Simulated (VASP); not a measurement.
# InSe2 (Aem2) in VASP: further runs, part 2 of 2

VASP 6.6.1. Earlier steps stand in the parts before.

**3. Single point, PBEsol**

INCAR reads:

```
SYSTEM = InSe2
  PREC = Accurate
  ENCUT = 520
  EDIFF = 1E-7
  ISMEAR = 0
  SIGMA = 0.15
  LREAL = .False.
  LASPH = .True.
  NELM = 100
  ALGO = Normal
  ISIF = 2
  LWAVE = .False.
  LCHARG = .False.
  GGA = PS
  NBANDS = 34
```

KPOINTS reads:

```
regular mesh
0
Gamma
  12 12 6
  0 0 0
```

POSCAR reads:

```
InSe2
1.0
    3.8327851473      0.0000000000      0.0000000000
    0.0000000000      3.8327851473      0.0000000000
    0.0000000000      0.0000000000      9.3405131992
In Se
2 4
Direct
   -0.0081278103      0.4918721897      0.7051148767
    0.4918721897     -0.0081278103      0.2948851233
   -0.0066316664      0.4933683336      0.3669879178
    0.4933683336     -0.0066316664      0.6330120822
    0.0184489021      0.0184489021      0.0000000000
    0.5184489021      0.5184489021      0.0000000000
```

Potentials or basis: VASP PAW PBE potentials, release 64 (In_d, Se).

Launch:

```sh
cat potpaw_PBE.64/In_d/POTCAR potpaw_PBE.64/Se/POTCAR > POTCAR
mpirun -np 1 vasp_std > vasp.out
```

OUTCAR:

```text
SYSTEM = InSe2
   PREC = Accurate
   ENCUT = 520
   EDIFF = 1E-7
   ISMEAR = 0
   LREAL = .False.
   LASPH = .True.
   NELM = 100
   ISIF = 2
   GGA = PS

 ion  position               nearest neighbor table
   1  0.992  0.492  0.705-   4 2.78   4 2.79   4 2.79   4 2.80   3 3.16   5 3.30   6 3.30
   2  0.492  0.992  0.295-   3 2.78   3 2.79   3 2.79   3 2.80   4 3.16   5 3.30   6 3.30
   3  0.993  0.493  0.367-   2 2.78   2 2.79   2 2.79   2 2.80   1 3.16
   4  0.493  0.993  0.633-   1 2.78   1 2.79   1 2.79   1 2.80   2 3.16
   5  0.018  0.018  0.000-   6 2.71   6 2.71   6 2.71   6 2.71   1 3.30   2 3.30
   6  0.518  0.518  0.000-   5 2.71   5 2.71   5 2.71   5 2.71   1 3.30   2 3.30

  LATTYP: Found a simple tetragonal cell.
 ALAT       =     3.8327851473
 C/A-ratio  =     2.4370041211

  Lattice vectors:

 A1 = (   3.8327851473,   0.0000000000,   0.0000000000)
 A2 = (   0.0000000000,   3.8327851473,   0.0000000000)
 A3 = (   0.0000000000,   0.0000000000,   9.3405131992)

Analysis of symmetry for initial positions (statically):
=====================================================================
 Subroutine PRICEL returns:
 Original cell was already a primitive cell.

 Routine SETGRP: Setting up the symmetry group for a
 simple tetragonal supercell.

 Subroutine GETGRP returns: Found  4 space group operations
 (whereof  2 operations were pure point group operations)
 out of a pool of 16 trial point group operations.

The static configuration has the point symmetry C_2 .
 The point group associated with its full space group is C_2v.

Analysis of symmetry for dynamics (positions and initial velocities):
=====================================================================
 Subroutine PRICEL returns:
 Original cell was already a primitive cell.

 Routine SETGRP: Setting up the symmetry group for a
 simple tetragonal supercell.

 Subroutine GETGRP returns: Found  4 space group operations
 (whereof  2 operations were pure point group operations)
 out of a pool of 16 trial point group operations.

The dynamic configuration has the point symmetry C_2 .
 The point group associated with its full space group is C_2v.

 Subroutine INISYM returns: Found  4 space group operations
 (whereof  2 operations are pure point group operations),
 and found     1 'primitive' translations

----------------------------------------------------------------------------------------

                                     Primitive cell

  volume of cell :     137.2144

  direct lattice vectors                    reciprocal lattice vectors
     3.832785147  0.000000000  0.000000000     0.260906876  0.000000000  0.000000000
     0.000000000  3.832785147  0.000000000     0.000000000  0.260906876  0.000000000
     0.000000000  0.000000000  9.340513199     0.000000000  0.000000000  0.107060499

  length of vectors
     3.832785147  3.832785147  9.340513199     0.260906876  0.260906876  0.107060499

  position of ions in fractional coordinates (direct lattice)
     0.991872190  0.491872190  0.705114877
     0.491872190  0.991872190  0.294885123
     0.993368334  0.493368334  0.366987918
     0.493368334  0.993368334  0.633012082
     0.018448902  0.018448902  0.000000000
     0.518448902  0.518448902  0.000000000
[... 38 lines left out ...]
  0.000000  0.000000  0.000000      1.000000
  0.083333  0.000000  0.000000      4.000000
  0.166667  0.000000  0.000000      4.000000
  0.250000  0.000000  0.000000      4.000000
  0.333333  0.000000  0.000000      4.000000
  0.416667  0.000000  0.000000      4.000000
[... 16 lines left out ...]
  0.333333  0.166667  0.000000      4.000000
 -0.166667  0.333333  0.000000      4.000000
 [... further k-points ...]
   k-points           NKPTS =    172   k-points in BZ     NKDIM =    172   number of bands    NBANDS=     34
   number of dos      NEDOS =    301   number of ions     NIONS =      6
   total plane-waves  NPLWV =  63000
   dimension x,y,z NGX =    30 NGY =   30 NGZ =   70
   dimension x,y,z NGXF=    60 NGYF=   60 NGZF=  140
   ions per type =               2   4
   NGX,Y,Z   is equivalent  to a cutoff of  13.01, 13.01, 12.46 a.u.
   NGXF,Y,Z  is equivalent  to a cutoff of  26.02, 26.02, 24.92 a.u.
 SYSTEM =  InSe2
   PREC   = accura    normal or accurate (medium, high low for compatibility)
   ISTART =      0    job   : 0-new  1-cont  2-samecut
   ICHARG =      2    charge: 1-file 2-atom 10-const
   ISPIN  =      1    spin polarized calculation?
   LNONCOLLINEAR =      F non collinear calculations
   LSORBIT =      F    spin-orbit coupling
   LASPH  =      T    aspherical Exc in radial PAW
   ENCUT  =  520.0 eV  38.22 Ry    6.18 a.u.   7.13  7.13 17.37*2*pi/ulx,y,z
   NELM   =    100;   NELMIN=  2; NELMDL= -5     # of ELM steps
   EDIFF  = 0.1E-06   stopping-criterion for ELM
   LREAL  =      F    real-space projection
   EDIFFG = 0.1E-05   stopping-criterion for IOM
   NSW    =      0    number of steps for IOM
   IBRION =     -1    ionic relax: 0-MD 1-quasi-New 2-CG
   NFREE  =      0    steps in history (QN), initial steepest desc. (CG)
   ISIF   =      2    stress and relaxation
   ISYM   =      2    0-nonsym 1-usesym 2-fastsym
   POTIM  = 0.5000    time-step for ionic-motion
   TEBEG  =    0.0;   TEEND  =   0.0 temperature during run
   PSTRESS=    0.0 pullay stress
   NELECT =      50.0000    total number of electrons
   NUPDOWN=      -1.0000    fix difference up-down
   EMIN   =  10.00;   EMAX   =-10.00  energy-range for DOS
   EFERMI =   0.00;   METHOD = LEGACY
   ISMEAR =     0;   SIGMA  =   0.15  broadening in eV -4-tet -1-fermi 0-gaus
   EFERMI_NEDOS =   21; number of points for ismear=-14 and -15
   IALGO  =     38    algorithm
   IMIX   =      4    mixing-type and parameters
     AMIX     =   0.40;   BMIX     =  1.00
     AMIX_MAG =   1.60;   BMIX_MAG =  1.00
  volume/ion in A,a.u.               =      22.87       154.33
  Fermi-wavevector in a.u.,A,eV,Ry     =   1.169315  2.209685 18.603220  1.367298
  Thomas-Fermi vector in A             =   2.305790
   LORBIT       =      0    0 simple, 1 ext, 2 COOP (PROOUT), +10 PAW based schemes
   GGA     = PS    functional components
   LHFCALC =     F    Hartree Fock is set to
   AEXX    =    0.0000 exact exchange contribution
   IVDW    =     0    specifies the selected vdW correction
   LEPSILON=     F    determine dielectric tensor
   LRPA    =     F    only Hartree local field effects (RPA)
 non-spin polarized calculation
 Gauss-broadening in eV      SIGMA  =   0.15
  energy-cutoff  :      520.00
  volume of cell :      137.21
 maximum number of plane-waves:      3724
 NGX is ok and might be reduce to    30
   NGX = 15   NGY = 15   NGZ = 35

 number of electron      50.0000009 magnetization

 Free energy of the ion-electron system (eV)
  ---------------------------------------------------
  ext. energy  EPLUGINS =         0.00000000
  ---------------------------------------------------
  free energy    TOTEN  =       -22.76752733 eV

  energy without entropy =      -22.75209346  energy(sigma->0) =      -22.75981039

 E-fermi :   5.5262     XC(G=0): -10.3354

 val. band max:        5.5100670846   @ k =   0.4167   0.2500   0.0000
 cond. band min:       5.5315776129   @ k =  -0.2500   0.4167   0.1667
 fundamental gap:      0.0215105283
 Fermi energy:         5.5261818751

 k-point     1 :       0.0000    0.0000    0.0000
  band No.  band energies     occupation
      1      -9.8930      2.00000
      2      -9.0884      2.00000
      3      -9.0237      2.00000
      4      -8.8249      2.00000
      5      -8.8200      2.00000
      6      -8.7671      2.00000
[... 877 lines left out ...]
     33      11.2682      0.00000
     34      11.7673      0.00000

 [... further k-points ...]

------------------------ aborting loop because EDIFF is reached ----------------------------------------

  FORCE on cell =-STRESS in cart. coord.  units (eV):
  Direction    XX          YY          ZZ          XY          YZ          ZX
  --------------------------------------------------------------------------------------
  -------------------------------------------------------------------------------------
  Total       -0.1002186     -0.1002186      0.1151158     -0.0112446     -0.0000000     -0.0000000
  in kB       -1.1701973     -1.1701973      1.3441438     -0.1312970     -0.0000000     -0.0000000
  external PRESSURE =      -0.3320836 kB  Pullay stress =       0.0000000 kB

 VOLUME and BASIS-vectors are now :
 -----------------------------------------------------------------------------
  energy-cutoff  :      520.00
  volume of cell :      137.21
      direct lattice vectors                 reciprocal lattice vectors
     3.832785147  0.000000000  0.000000000     0.260906876  0.000000000  0.000000000
     0.000000000  3.832785147  0.000000000     0.000000000  0.260906876  0.000000000
     0.000000000  0.000000000  9.340513199     0.000000000  0.000000000  0.107060499

 POSITION                                       TOTAL-FORCE (eV/Angst)
 -----------------------------------------------------------------------------------
      3.80163      1.88524      6.58613        -0.009349     -0.009349     -0.014536
      1.88524      3.80163      2.75438        -0.009349     -0.009349      0.014536
      3.80737      1.89097      3.42786        -0.006120     -0.006120     -0.013385
      1.89097      3.80737      5.91266        -0.006120     -0.006120      0.013385
      0.07071      0.07071      0.00000         0.015470      0.015470     -0.000000
      1.98710      1.98710      0.00000         0.015470      0.015470     -0.000000
 -----------------------------------------------------------------------------------
    total drift:                                0.000032      0.000032     -0.000001

  FREE ENERGIE OF THE ION-ELECTRON SYSTEM (eV)
  ---------------------------------------------------
  free  energy   TOTEN  =       -22.7675273257 eV

  energy  without entropy=      -22.7520934579  energy(sigma->0) =      -22.75981039
```

Run time: 12 min. Hardware: 1 thread of Intel Xeon Platinum 8259CL at 2.50GHz (Skylake/Cascade Lake), shared host; peak memory 0.71 GiB.

What came out:

```yaml
Free_energy: -22.7675 eV
Pressure: 0.0 GPa
Largest_force: 0.022 eV/Å
Band_gap_on_the_k_mesh: zero (bands 25 and 26 overlap by 2.11 eV)
```

Forces on the atoms (eV/Å):
```
In  -0.009 -0.009 -0.015
In  -0.009 -0.009  0.015
Se  -0.006 -0.006 -0.013
Se  -0.006 -0.006  0.013
Se   0.015  0.015  0.000
Se   0.015  0.015  0.000
```

Caveat: the PAW data sets were made with another functional, which shifts forces and pressure a little; spin-orbit coupling is left out, which moves the levels of the heavy elements.

The gap in the log of VASP goes by the Fermi energy; the results here count the filled bands.